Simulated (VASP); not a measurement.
# SiGe3 (Pm-3m) in VASP: single point with PBE

Aim: the single point of SiGe3 with PBE.

Everything below comes from runs of VASP 6.6.1. Logs are shortened: lines on timing, memory, paths and dates and some standing lists are left out, and cuts for length are marked.

**1. The cell of the first run**

The structure is cubic, space group Pm-3m (No. 221). Conventional cell: a = 4.017 Å, b = 4.017 Å, c = 4.017 Å, α = 90.00°, β = 90.00°, γ = 90.00°. Within 3.7 Å of Ge (site symmetry 4/mmm) lie 8 Ge at 2.84 Å and 4 Si at 2.84 Å. Within 3.7 Å of Si (site symmetry m-3m) lie 12 Ge at 2.84 Å.

**2. Single point, PBE**

The input, POSCAR:

```
SiGe3
1.0
    4.0167030000      0.0000000000      0.0000000000
    0.0000000000      4.0167030000      0.0000000000
    0.0000000000      0.0000000000      4.0167030000
Ge Si
3 1
Direct
    0.0000000000      0.5000000000      0.5000000000
    0.5000000000      0.0000000000      0.5000000000
    0.5000000000      0.5000000000      0.0000000000
    0.0000000000      0.0000000000      0.0000000000
```

The input, INCAR.step1:

```
SYSTEM = SiGe3
PREC     = Accurate       ! precision mode
ENCUT    = 410            ! plane-wave cutoff, eV
EDIFF    = 1E-6           ! SCF threshold, eV
ISMEAR   = 1              ! smearing method
SIGMA    = 0.0504         ! smearing width, eV
LREAL    = .False.        ! projectors in reciprocal space
LASPH    = .True.         ! aspherical terms in the spheres
NELM     = 120            ! most SCF steps
ALGO     = Normal         ! electronic algorithm
ISIF     = 2              ! what is computed and relaxed
LWAVE    = .False.        ! write WAVECAR
LCHARG   = .True.         ! write CHGCAR
GGA      = PE             ! functional
NBANDS   = 31             ! bands
GGA_COMPAT= .False.      
NEDOS    = 2001           ! points of the DOS
LORBIT   = 11             ! projections on sites
```

The input, KPOINTS.step1:

```
Automatic mesh
0
Gamma
  6 6 6
  0 0 0
```

The input, INCAR.step2:

```
SYSTEM = SiGe3
PREC     = Accurate       ! precision mode
ENCUT    = 410            ! plane-wave cutoff, eV
EDIFF    = 1E-6           ! SCF threshold, eV
ISMEAR   = -5             ! smearing method
SIGMA    = 0.0504         ! smearing width, eV
LREAL    = .False.        ! projectors in reciprocal space
LASPH    = .True.         ! aspherical terms in the spheres
NELM     = 120            ! most SCF steps
ALGO     = Normal         ! electronic algorithm
ISIF     = 2              ! what is computed and relaxed
LWAVE    = .False.        ! write WAVECAR
LCHARG   = .False.        ! write CHGCAR
GGA      = PE             ! functional
LORBIT   = 11             ! projections on sites
NEDOS    = 1001           ! points of the DOS
ICHARG   = 11             ! starting density
GGA_COMPAT= .False.
```

The input, KPOINTS.step2:

```
Automatic mesh
0
Gamma
  9 9 9
  0 0 0
```

Potentials or basis: VASP PAW PBE potentials, release 64 (Ge_d, Si).

Started as:

```bash
$ cat potpaw_PBE.64/Ge_d/POTCAR potpaw_PBE.64/Si/POTCAR > POTCAR
$ cp INCAR.step1 INCAR
$ cp KPOINTS.step1 KPOINTS
$ mpirun -np 1 vasp_std > vasp.out
$ cp INCAR.step2 INCAR
$ cp KPOINTS.step2 KPOINTS
$ mpirun -np 1 vasp_std > vasp.out
```

OUTCAR:

```text
SYSTEM = SiGe3
   PREC = Accurate
   ENCUT = 410
   EDIFF = 1E-6
   ISMEAR = -5
   LREAL = .False.
   LASPH = .True.
   NELM = 120
   ISIF = 2
   GGA = PE
   LORBIT = 11
   ICHARG = 11

 ion  position               nearest neighbor table
   1  0.000  0.500  0.500-   2 2.84   3 2.84   4 2.84   3 2.84   4 2.84   2 2.84   4 2.84   4 2.84
                             2 2.84   3 2.84   3 2.84   2 2.84
   2  0.500  0.000  0.500-   1 2.84   3 2.84   4 2.84   3 2.84   4 2.84   1 2.84   3 2.84   3 2.84
                             1 2.84   4 2.84   4 2.84   1 2.84
   3  0.500  0.500  0.000-   1 2.84   2 2.84   4 2.84   1 2.84   2 2.84   2 2.84   4 2.84   2 2.84
                             1 2.84   4 2.84   1 2.84   4 2.84
   4  0.000  0.000  0.000-   1 2.84   2 2.84   3 2.84   1 2.84   2 2.84   1 2.84   3 2.84   1 2.84
                             2 2.84   3 2.84   2 2.84   3 2.84

  LATTYP: Found a simple cubic cell.
 ALAT       =     4.0167030000

  Lattice vectors:

 A1 = (   4.0167030000,   0.0000000000,   0.0000000000)
 A2 = (   0.0000000000,   4.0167030000,   0.0000000000)
 A3 = (   0.0000000000,   0.0000000000,   4.0167030000)

Analysis of symmetry for initial positions (statically):
=====================================================================
 Subroutine PRICEL returns:
 Original cell was already a primitive cell.

 Routine SETGRP: Setting up the symmetry group for a
 simple cubic supercell.

 Subroutine GETGRP returns: Found 48 space group operations
 (whereof 48 operations were pure point group operations)
 out of a pool of 48 trial point group operations.

The static configuration has the point symmetry O_h .

Analysis of symmetry for dynamics (positions and initial velocities):
=====================================================================
 Subroutine PRICEL returns:
 Original cell was already a primitive cell.

 Routine SETGRP: Setting up the symmetry group for a
 simple cubic supercell.

 Subroutine GETGRP returns: Found 48 space group operations
 (whereof 48 operations were pure point group operations)
 out of a pool of 48 trial point group operations.

The dynamic configuration has the point symmetry O_h .

 Subroutine INISYM returns: Found 48 space group operations
 (whereof 48 operations are pure point group operations),
 and found     1 'primitive' translations

----------------------------------------------------------------------------------------

                                     Primitive cell

  volume of cell :      64.8051

  direct lattice vectors                    reciprocal lattice vectors
     4.016703000  0.000000000  0.000000000     0.248960404  0.000000000  0.000000000
     0.000000000  4.016703000  0.000000000     0.000000000  0.248960404  0.000000000
     0.000000000  0.000000000  4.016703000     0.000000000  0.000000000  0.248960404

  length of vectors
     4.016703000  4.016703000  4.016703000     0.248960404  0.248960404  0.248960404

  position of ions in fractional coordinates (direct lattice)
     0.000000000  0.500000000  0.500000000
     0.500000000  0.000000000  0.500000000
     0.500000000  0.500000000  0.000000000
     0.000000000  0.000000000  0.000000000

  ion indices of the primitive-cell ions
   primitive index   ion index
                 1           1
                 2           2
                 3           3
                 4           4

----------------------------------------------------------------------------------------

 KPOINTS: Automatic mesh

Automatic generation of k-mesh.
 Grid dimensions read from file:
 generate k-points for:    9    9    9

 Generating k-lattice:

  Cartesian coordinates                     Fractional coordinates (reciprocal lattice)
     0.027662267  0.000000000  0.000000000     0.111111111  0.000000000  0.000000000
     0.000000000  0.027662267  0.000000000     0.000000000  0.111111111  0.000000000
     0.000000000  0.000000000  0.027662267     0.000000000  0.000000000  0.111111111

  Length of vectors
     0.027662267  0.027662267  0.027662267

  Shift w.r.t. Gamma in fractional coordinates (k-lattice)
     0.000000000  0.000000000  0.000000000

 TETIRR: Found    353 inequivalent tetrahedra from     4374

 Subroutine IBZKPT returns following result:
 ===========================================

 Found     35 irreducible k-points:

 Following reciprocal coordinates:
            Coordinates               Weight
  0.000000  0.000000  0.000000      1.000000
  0.111111  0.000000  0.000000      6.000000
  0.222222  0.000000  0.000000      6.000000
  0.333333  0.000000  0.000000      6.000000
  0.444444  0.000000  0.000000      6.000000
  0.111111  0.111111  0.000000     12.000000
[... 16 lines left out ...]
  0.333333  0.333333  0.111111     24.000000
  0.444444  0.333333  0.111111     48.000000
 [... further k-points ...]
   k-points           NKPTS =     35   k-points in BZ     NKDIM =     35   number of bands    NBANDS=     27
   number of dos      NEDOS =   1001   number of ions     NIONS =      4
   total plane-waves  NPLWV =  21952
   dimension x,y,z NGX =    28 NGY =   28 NGZ =   28
   dimension x,y,z NGXF=    56 NGYF=   56 NGZF=   56
   ions per type =               3   1
   NGX,Y,Z   is equivalent  to a cutoff of  11.59, 11.59, 11.59 a.u.
   NGXF,Y,Z  is equivalent  to a cutoff of  23.18, 23.18, 23.18 a.u.
 SYSTEM =  SiGe3
   PREC   = accura    normal or accurate (medium, high low for compatibility)
   ISTART =      0    job   : 0-new  1-cont  2-samecut
   ICHARG =     11    charge: 1-file 2-atom 10-const
   ISPIN  =      1    spin polarized calculation?
   LNONCOLLINEAR =      F non collinear calculations
   LSORBIT =      F    spin-orbit coupling
   LASPH  =      T    aspherical Exc in radial PAW
   ENCUT  =  410.0 eV  30.13 Ry    5.49 a.u.   6.63  6.63  6.63*2*pi/ulx,y,z
   NELM   =    120;   NELMIN=  2; NELMDL=  0     # of ELM steps
   EDIFF  = 0.1E-05   stopping-criterion for ELM
   LREAL  =      F    real-space projection
   EDIFFG = 0.1E-04   stopping-criterion for IOM
   NSW    =      0    number of steps for IOM
   IBRION =     -1    ionic relax: 0-MD 1-quasi-New 2-CG
   NFREE  =      0    steps in history (QN), initial steepest desc. (CG)
   ISIF   =      2    stress and relaxation
   ISYM   =      2    0-nonsym 1-usesym 2-fastsym
   POTIM  = 0.5000    time-step for ionic-motion
   TEBEG  =    0.0;   TEEND  =   0.0 temperature during run
   PSTRESS=    0.0 pullay stress
   NELECT =      46.0000    total number of electrons
   NUPDOWN=      -1.0000    fix difference up-down
   EMIN   =  10.00;   EMAX   =-10.00  energy-range for DOS
   EFERMI =   0.00;   METHOD = LEGACY
   ISMEAR =    -5;   SIGMA  =   0.05  broadening in eV -4-tet -1-fermi 0-gaus
   EFERMI_NEDOS =   21; number of points for ismear=-14 and -15
   IALGO  =     38    algorithm
   IMIX   =      4    mixing-type and parameters
     AMIX     =   0.40;   BMIX     =  1.00
     AMIX_MAG =   1.60;   BMIX_MAG =  1.00
  volume/ion in A,a.u.               =      16.20       109.33
  Fermi-wavevector in a.u.,A,eV,Ry     =   1.460353  2.759666 29.016188  2.132630
  Thomas-Fermi vector in A             =   2.576812
   LORBIT       =     11    0 simple, 1 ext, 2 COOP (PROOUT), +10 PAW based schemes
   GGA     = PE    functional components
   LHFCALC =     F    Hartree Fock is set to
   AEXX    =    0.0000 exact exchange contribution
   IVDW    =     0    specifies the selected vdW correction
   LEPSILON=     F    determine dielectric tensor
   LRPA    =     F    only Hartree local field effects (RPA)
 non-spin polarized calculation
 Fermi weights with tetrahedron method with Bloechl corrections
  energy-cutoff  :      410.00
  volume of cell :       64.81
 maximum number of plane-waves:      1239
 NGX is ok and might be reduce to    28

 number of electron      45.9999862 magnetization

 Free energy of the ion-electron system (eV)
  ---------------------------------------------------
  ext. energy  EPLUGINS =         0.00000000
  ---------------------------------------------------
  free energy    TOTEN  =       -16.91638275 eV

  energy without entropy =      -16.91638275  energy(sigma->0) =      -16.91638275

 E-fermi :   8.7257     XC(G=0): -11.7504

 val. band max:        8.7458449089   @ k =   0.4444   0.2222   0.1111
 cond. band min:       8.4742429194   @ k =   0.4444   0.4444   0.0000
 fundamental gap:     -0.2716019895
 Fermi energy:         8.7256676509

 k-point     1 :       0.0000    0.0000    0.0000
  band No.  band energies     occupation
      1     -16.2728      2.00000
      2     -16.2728      2.00000
      3     -16.2728      2.00000
      4     -16.2633      2.00000
      5     -16.1904      2.00000
      6     -16.1904      2.00000
[... 19 lines left out ...]
     26      11.6660      0.00000
     27      11.6660      0.00000

 k-point     2 :       0.1111    0.0000    0.0000
  band No.  band energies     occupation
      1     -16.2719      2.00000
      2     -16.2666      2.00000
      3     -16.2666      2.00000
      4     -16.2588      2.00000
      5     -16.1899      2.00000
      6     -16.1867      2.00000
[... 19 lines left out ...]
     26      10.8916      0.00000
     27      11.6601      0.00000

 k-point     3 :       0.2222    0.0000    0.0000
  band No.  band energies     occupation
      1     -16.2691      2.00000
      2     -16.2484      2.00000
      3     -16.2484      2.00000
      4     -16.2464      2.00000
      5     -16.1882      2.00000
      6     -16.1759      2.00000
[... 19 lines left out ...]
     26       9.6913      0.00000
     27      11.9987      0.00000

 k-point     4 :       0.3333    0.0000    0.0000
  band No.  band energies     occupation
      1     -16.2660      2.00000
      2     -16.2291      2.00000
      3     -16.2206      2.00000
      4     -16.2206      2.00000
      5     -16.1855      2.00000
      6     -16.1607      2.00000
[... 19 lines left out ...]
     26      10.2435      0.00000
     27      12.5722      0.00000
[... 516 lines left out ...]
      4     -16.1889      2.00000
      5     -16.1804      2.00000
      6     -16.1667      2.00000
[... 19 lines left out ...]
     26      10.7093      0.00000
     27      11.3579      0.00000

 k-point    23 :       0.3333    0.3333    0.1111
  band No.  band energies     occupation
      1     -16.2321      2.00000
      2     -16.2197      2.00000
      3     -16.2073      2.00000
      4     -16.1867      2.00000
      5     -16.1846      2.00000
      6     -16.1708      2.00000
[... 19 lines left out ...]
     26      10.6032      0.00000
     27      12.2487      0.00000

 k-point    24 :       0.4444    0.3333    0.1111
  band No.  band energies     occupation
      1     -16.2227      2.00000
      2     -16.2122      2.00000
      3     -16.1997      2.00000
      4     -16.1875      2.00000
      5     -16.1771      2.00000
      6     -16.1698      2.00000
[... 19 lines left out ...]
     26      11.4599      0.00000
     27      12.4609      0.00000

 [... further k-points ...]

------------------------ aborting loop because EDIFF is reached ----------------------------------------

  FORCE on cell =-STRESS in cart. coord.  units (eV):
  Direction    XX          YY          ZZ          XY          YZ          ZX
  --------------------------------------------------------------------------------------
  -------------------------------------------------------------------------------------
  Total        5.7276030      5.7276030      5.7276030      0.0000000      0.0000000     -0.0000000
  in kB      141.6036112    141.6036112    141.6036112      0.0000000      0.0000000     -0.0000000
  external PRESSURE =     141.6036112 kB  Pullay stress =       0.0000000 kB

 VOLUME and BASIS-vectors are now :
 -----------------------------------------------------------------------------
  energy-cutoff  :      410.00
  volume of cell :       64.81
      direct lattice vectors                 reciprocal lattice vectors
     4.016703000  0.000000000  0.000000000     0.248960404  0.000000000  0.000000000
     0.000000000  4.016703000  0.000000000     0.000000000  0.248960404  0.000000000
     0.000000000  0.000000000  4.016703000     0.000000000  0.000000000  0.248960404

 POSITION                                       TOTAL-FORCE (eV/Angst)
 -----------------------------------------------------------------------------------
      0.00000      2.00835      2.00835         0.000000      0.000000      0.000000
      2.00835      0.00000      2.00835         0.000000      0.000000      0.000000
      2.00835      2.00835      0.00000         0.000000      0.000000      0.000000
      0.00000      0.00000      0.00000         0.000000      0.000000      0.000000
 -----------------------------------------------------------------------------------
    total drift:                                0.000000      0.000000      0.000000

  FREE ENERGIE OF THE ION-ELECTRON SYSTEM (eV)
  ---------------------------------------------------
  free  energy   TOTEN  =       -16.9163827482 eV

  energy  without entropy=      -16.9163827482  energy(sigma->0) =      -16.91638275

 total charge

# of ion       s       p       d       tot
------------------------------------------
    1        1.267   0.971  10.061  12.299
    2        1.267   0.971  10.061  12.299
    3        1.267   0.971  10.061  12.299
    4        0.882   0.674   0.000   1.556
--------------------------------------------------
tot          4.683   3.586  30.182  38.451
```

Wall time 42 s (1 thread of Intel Xeon 8481C, shared host); peak memory 0.17 GiB.

Results:

- Valence electrons inside the program's atomic spheres: Ge 12.30; Si 1.56
